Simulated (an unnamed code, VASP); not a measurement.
# One calculation of Fe, two programs

The input INCAR:

```
PREC = Accurate
ENCUT = 690
EDIFF = 1E-6
ISMEAR = -1
SIGMA = 0.1
LREAL = False
LASPH = True
NELM = 120
ALGO = Normal
ISIF = 2
LWAVE = False
LCHARG = False
GGA = RE
NBANDS = 23
GGA_COMPAT = False
```

KPOINTS

```
Automatic mesh
0
Gamma
  16 16 9
```

File POSCAR:

```
Fe
1.0
    2.4061630455      0.0000000000      0.0000000000
   -1.2030815228      2.0837983230      0.0000000000
    0.0000000000      0.0000000000      3.8053164763
Fe
2
Direct
    0.3333333333      0.6666666667      0.2500000000
    0.6666666667      0.3333333333      0.7500000000
```

Input for the unnamed code:

```yaml
crystal:
  lattice:
    - [2.4061630455, 0.0, 0.0]
    - [-1.2030815228, 2.083798323, 0.0]
    - [0.0, 0.0, 3.8053164763]
  atoms:
    - { symbol: Fe, position: [0.3333333333, 0.6666666667, 0.25] }
    - { symbol: Fe, position: [0.6666666667, 0.3333333333, 0.75] }
hamiltonian:
  xc: revpbe
  pseudopotentials:
    kind: paw
    paw:
      Fe: "pseudopotentials/Fe.paw"
basis:
  ecutwfc: 420
  fft_grid_basis: typed
kpoints:
  mp_grid: { grid: [16, 16, 9], shift: [0, 0, 0] }
magnetization:
  spin_polarized: false
scf:
  occupations: { method: fermi_dirac, width: 0.1 }
  lower_state_search: "off"
output:
  stress: true
```

Alike in both runs: task single point; functional revPBE; k mesh 16 × 16 × 9; occupations fermi-dirac, width 0.1 eV; no spin polarisation.

```csv
,VASP,unnamed code
version,VASP 6.6.1,unnamed code
potentials or method,"VASP PAW PBE potentials, release 64 (Fe_sv)","plane waves (420 eV) with PAW, scalar-relativistic"
plane-wave cutoff (eV),690,420
valence electrons in the cell,32,32
```

```tsv
	VASP	unnamed code	unnamed code less VASP
pressure (GPa)	25.7	27.7	+1.96
traceless stress, the component that is largest in VASP (GPa)	0.71	0.73	+0.027
```

VASP's potentials were made for PBE, not for revPBE.

Time and hardware:

- unnamed code: 2.1 s of wall time on 2 threads of an Arm Neoverse V1.

Each time is that of a single run on a host shared with other jobs, which can slow it. A run may also have computed things that aren't shown. The unnamed code was a development build.
